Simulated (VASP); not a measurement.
Here is a VASP 6.6.1 calculation.

Contents of INCAR:

```
PREC = Accurate ; ENCUT = 500
EDIFF = 1E-6 ; ISMEAR = 0
SIGMA = 0.01 ; LREAL = False
LASPH = True ; NELM = 120
ALGO = Normal ; ISIF = 2
LWAVE = False ; LCHARG = False
GGA = PE ; NBANDS = 12
GGA_COMPAT = False
```

File KPOINTS:

```
regular mesh
0
Gamma
  6 6 6
```

File POSCAR:

```
CsH
1.0
    0.0000000000      3.5637249031      3.5637249031
    3.5637249031      0.0000000000      3.5637249031
    3.5637249031      3.5637249031      0.0000000000
Cs H
1 1
Direct
    0.0000000000      0.0000000000      0.0000000000
    0.2500000000      0.2500000000      0.2500000000
```

Potentials or basis: VASP PAW PBE potentials, release 64 (Cs_sv, H).

Launch:

```bash
$ cat potpaw_PBE.64/Cs_sv/POTCAR potpaw_PBE.64/H/POTCAR > POTCAR
$ mpirun -np 1 vasp_std > vasp.out
```

(1) What does it give for the pressure?

(2) Estimate the band gap on the k mesh.

## Answers

(1) -0.3 GPa.

(2) 2.90 eV, indirect (least direct gap 2.92 eV).

Caveat: spin-orbit coupling is left out, which moves the levels of the heavy elements.

Timing: the PBE single point behind this (2 atoms in its input) needed 50 s of wall time on one MPI rank of Intel Xeon 8259CL. The host was shared, so the time is rough.
